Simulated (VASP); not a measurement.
A run of VASP 6.6.1 is set up as follows.

Contents of INCAR:

```
  PREC = Accurate
  ENCUT = 500
  EDIFF = 1E-6
  ISMEAR = 0
  SIGMA = 0.15
  LREAL = False
  LASPH = True
  NELM = 120
  ALGO = Normal
  ISIF = 2
  LWAVE = False
  LCHARG = True
  GGA = PE
  LELF = True
  LVHAR = True
  NBANDS = 31
  GGA_COMPAT = False
```

KPOINTS

```
regular mesh
0
Gamma
  3 3 2
```

Contents of POSCAR:

```
BiSbS4
1.0
    4.5982328601     -0.0000000025      0.0000000000
   -2.2991164279      3.9821864706      0.0000000000
    0.0000000000      0.0000000000      6.6654422689
Sb Bi S
1 1 4
Direct
    0.0000000000      0.0000000000      0.5000000000
    0.0000000000      0.0000000000      0.0000000000
    0.3333333333      0.6666666667      0.2534852001
    0.6666666667      0.3333333333      0.2534852001
    0.6666666667      0.3333333333      0.7465147999
    0.3333333333      0.6666666667      0.7465147999
```

Potentials or basis: VASP PAW PBE potentials, release 64 (Sb, Bi_d, S).

The run is started by

```bash
$ cat potpaw_PBE.64/Sb/POTCAR potpaw_PBE.64/Bi_d/POTCAR potpaw_PBE.64/S/POTCAR > POTCAR
$ mpirun -np 1 vasp_std > vasp.out
```

**Question.** Predict the largest force.

**Answer.** 0.018 eV/Å.

**Question.** What does it give for the band gap on the k mesh?

**Answer.** Zero (bands 22 and 23 overlap by 1.14 eV).

Stress tensor (GPa, compression positive):
```
-0.21  0.00  0.00
 0.00 -0.21  0.00
 0.00  0.00  0.60
```

Caveat: the k points lie up to 0.53 Å⁻¹ apart, too coarse for converged energies and pressures of a metal; spin-orbit coupling is left out, which moves the levels of the heavy elements.

Timing: the PBE single point behind this (6 atoms in its input) took 37 s on one MPI rank of Intel Xeon 8481C. The host was shared with other jobs, which can slow a run.
